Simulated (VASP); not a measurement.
**MgBeS3: single point with PBE**

The system is MgBeS3.

```
Mg Be S
1.0
     4.82152    0.00000    0.00000
    -2.41076    4.17556    0.00000
     0.00000    0.00000    4.49161
Mg Be S
1 1 3
Direct
  0.00000 0.00000 0.50000
  0.66667 0.33333 0.00000
  0.33333 0.66667 0.24206
  0.33333 0.66667 0.75794
  0.66667 0.33333 0.50000
```

The cell was generated, and may not be a known phase.

* Program: VASP 6.6.1
* Task: single point
* Functional: PBE
* Potentials or basis: VASP PAW PBE potentials, release 64 (Mg, Be, S)
* Cutoff: 600 eV
* k mesh: 4 × 4 × 3
* Occupations: gaussian, width 0.2 eV
* Spin: no spin polarisation
* Dipole correction: no
* Further INCAR settings: ALGO = Normal; EDIFF = 1e-06; NBANDS = 19

| Quantity | Value |
| --- | --- |
| Pressure | -0.2 GPa |
| Largest force | 0.081 eV/Å |
| Band gap on the k mesh | zero (bands 11 and 12 overlap by 0.49 eV) |

Forces on the atoms (eV/Å):
```
Mg   0.000  0.000  0.000
Be   0.000  0.000  0.000
S    0.000  0.000 -0.081
S    0.000  0.000  0.081
S    0.000  0.000  0.000
```

Stress tensor (GPa, compression positive):
```
-0.12  0.00  0.00
 0.00 -0.12  0.00
 0.00  0.00 -0.30
```

Levels at points of the mesh, in eV from the Fermi level:
| k point | band 8 | band 9 | band 10 | band 11 | band 12 | band 13 | band 14 | band 15 |
| --- | --- | --- | --- | --- | --- | --- | --- | --- |
| (0.00, 0.00, 0.00) | -2.89 | -2.89 | -1.13 | -0.49 | -0.49 | 1.37 | 2.67 | 2.67 |
| (0.50, 0.00, 0.00) | -2.67 | -1.39 | -0.74 | -0.25 | 0.21 | 1.67 | 2.97 | 3.03 |

Wall time 22 s on 1 thread of Intel Xeon 8481C, with other jobs on the host, peak memory 0.24 GiB.

Caveat: the k points lie up to 0.47 Å⁻¹ apart; semilocal functionals underestimate gaps, and a narrow one can read as zero.
